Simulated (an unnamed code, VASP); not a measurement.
Two plane-wave programs on MgO

```
Mg O
1.0
     4.16071    0.00000    0.00000
     0.00000   -4.16071    0.00000
     0.00000    0.00000   -4.16071
Mg O
4 4
Cartesian
  0.0000 -4.1607 -4.4727
  2.0804 -2.0804 -4.1607
  2.0804 -4.1607 -2.0804
  0.0000 -2.0804 -2.0804
  2.0804 0.0000 0.0000
  0.0000 -2.0804 0.0000
  0.0000 0.0000 -2.0804
  2.0804 -2.0804 -2.0804
```

Alike in both runs: task single point; functional LDA; k mesh 6 × 6 × 6; occupations gaussian, width 0.05 eV; no spin polarisation.

|  | VASP | unnamed code |
| --- | --- | --- |
| version | VASP 6.6.1 | unnamed code |
| potentials or method | VASP PAW LDA potentials, release 64 (Mg_sv, O) | scalar-relativistic, plane waves, PAW |
| plane-wave cutoff (eV) | 840 | 420 |
| valence electrons in the cell | 64 | 64 |

The unnamed code gave:

| Item | Value |
| --- | --- |
| gap on the k mesh at the Fermi level (eV) | 5.01 |
| least direct gap on the mesh (eV) | 5.01 |
| pressure (GPa) | 3.5 |
| traceless stress, the component that is largest in VASP (GPa) | 6.63 |
| rms of the force components (eV/Å) | 1.110 |

Which values does VASP return?

gap on the k mesh at the Fermi level (eV): 5.02; least direct gap on the mesh (eV): 5.02; pressure (GPa): 4.1; traceless stress, the component that is largest in VASP (GPa): 6.83; rms of the force components (eV/Å): 1.142.

The unnamed code warns that its potentials were made for another functional, while VASP's fit it. LDA's correlation is that of Perdew and Zunger in VASP and of Perdew and Wang (1992) in the unnamed code. Atom by atom the forces differ by 0.034 eV/Å (rms over components).

How long it took:

- unnamed code: 9.2 s of wall time on 2 threads of an Arm Neoverse N1, started by `dft run input.yaml --threads 2 --pin off --max-ram 4096MiB --backend cpu --events-out ev --progress --plain --runs-dir out`.

Each time is that of a single run on a shared host, so it is rough. A run may also have computed things that aren't shown. The unnamed code was a development build. These times show the scale of the cost.
